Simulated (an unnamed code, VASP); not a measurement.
# One calculation of Ti4Bi2Te, two programs

```
Ti Bi Te
1.0
     4.91888    0.00000    0.00000
    -2.45944    4.25988    0.00000
     0.00000    0.00000    8.72053
Ti Bi Te
4 2 1
Direct
  0.33333 0.66667 0.50000
  0.66667 0.33333 0.50000
  0.00000 0.00000 0.32658
  0.00000 0.00000 0.67342
  0.33333 0.66667 0.00000
  0.66667 0.33333 0.00000
  0.00000 0.00000 0.00000
```

Alike in both runs: task relaxation of cell and atoms; functional PBE; k mesh 4 × 4 × 2; occupations gaussian, width 0.2 eV; no spin polarisation.

```csv
,VASP,unnamed code
version,VASP 6.6.1,unnamed code
potentials or method,"VASP PAW PBE potentials, release 64 (Ti_sv, Bi_d, Te)","scalar-relativistic, plane waves, PAW"
plane-wave cutoff (eV),600,420
valence electrons in the cell,84,94
```

The unnamed code gave:

```
gap on the k mesh at the Fermi level, each at its own relaxed structure (eV)  : none
relaxed volume (Å³/atom)                                                      : 26.66
relaxed length of the cell vector where the two differ most in proportion (Å) : 7.393
```

Question: What did VASP give for the same quantities?

Answer: gap on the k mesh at the Fermi level, each at its own relaxed structure (eV): none; relaxed volume (Å³/atom): 26.65; relaxed length of the cell vector where the two differ most in proportion (Å): 7.378.

A gap of «none» marks a metal or a gap that the smearing closes. VASP's potentials hold 84 valence electrons a cell and the unnamed code's 94, so a difference there can come from the potentials and not from the codes.

The k mesh is coarse, so the values compare programs but aren't converged. Spin-orbit coupling is off throughout.

Run times:

|  | VASP | unnamed code |
| --- | --- | --- |
| wall time | not given | 119 s |
| run on | 1 core | 1 thread |
| processor | Intel Xeon 6975P-C (Granite Rapids) | Intel Xeon at 2.5 GHz (Skylake/Cascade Lake) |
| launch command | `mpirun -np 1 vasp_std > vasp.out` | `dft run input.yaml --threads 1 --pin off --max-ram 2560MiB --backend cpu --events-out ev --progress --plain --runs-dir out` |

Each run was timed once on a host shared with other jobs, which can slow it. The unnamed code's time covers its whole relaxation, of 7 steps. The unnamed code was a development build. These times show the scale of the cost.
